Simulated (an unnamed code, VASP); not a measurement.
**One calculation of BPd4, two programs**

```xyz
5
Lattice="5.0162 0.0000 0.0000 -2.5081 4.3442 0.0000 0.0000 0.0000 3.4023" Properties=species:S:1:pos:R:3 pbc="T T T"
B     0.0000    0.0000    0.0000
Pd    0.0000    0.0000    1.7012
Pd    2.5081    0.0000    0.0000
Pd   -1.2541    2.1721    0.0000
Pd    1.2541    2.1721    0.0000
```

Alike in both runs: task single point; functional PBE; k mesh 6 × 6 × 6; occupations gaussian, width 0.1 eV; no spin polarisation.

|  | VASP | unnamed code |
| --- | --- | --- |
| version | VASP 6.6.1 | unnamed code |
| potentials or method | VASP PAW PBE potentials, release 64 (B, Pd) | scalar-relativistic, plane waves, PAW |
| plane-wave cutoff (eV) | 520 | 420 |
| valence electrons in the cell | 43 | 75 |

The unnamed code gave:

```
gap on the k mesh at the Fermi level (eV)                     : none
pressure (GPa)                                                : 24.7
traceless stress, the component that is largest in VASP (GPa) : 30.50
```

**Question.** Which values does VASP return?

**Answer.** gap on the k mesh at the Fermi level (eV): none; pressure (GPa): 25.0; traceless stress, the component that is largest in VASP (GPa): 31.93.

A gap of «none» marks a metal or a gap that the smearing closes. The functional is the same, so the differences come from potentials, cutoffs and numerics. VASP's potentials hold 43 valence electrons a cell and the unnamed code's 75, so a difference there can come from the potentials and not from the codes.

Cost of the runs:

|  | VASP | unnamed code |
| --- | --- | --- |
| wall time | not given | 3.7 s |
| run on | 1 core | 1 thread |
| processor | Intel Xeon Platinum 8375C (Ice Lake) | Arm Neoverse V2 |
| launch command | `mpirun -np 1 vasp_std > vasp.out` | `dft run input.yaml --threads 1 --pin off --max-ram 2560MiB --backend cpu --events-out ev --progress --plain --runs-dir out` |

Each time is that of a single run on a shared host, so it is rough. A run may also have computed things that aren't shown. The unnamed code was a development build.
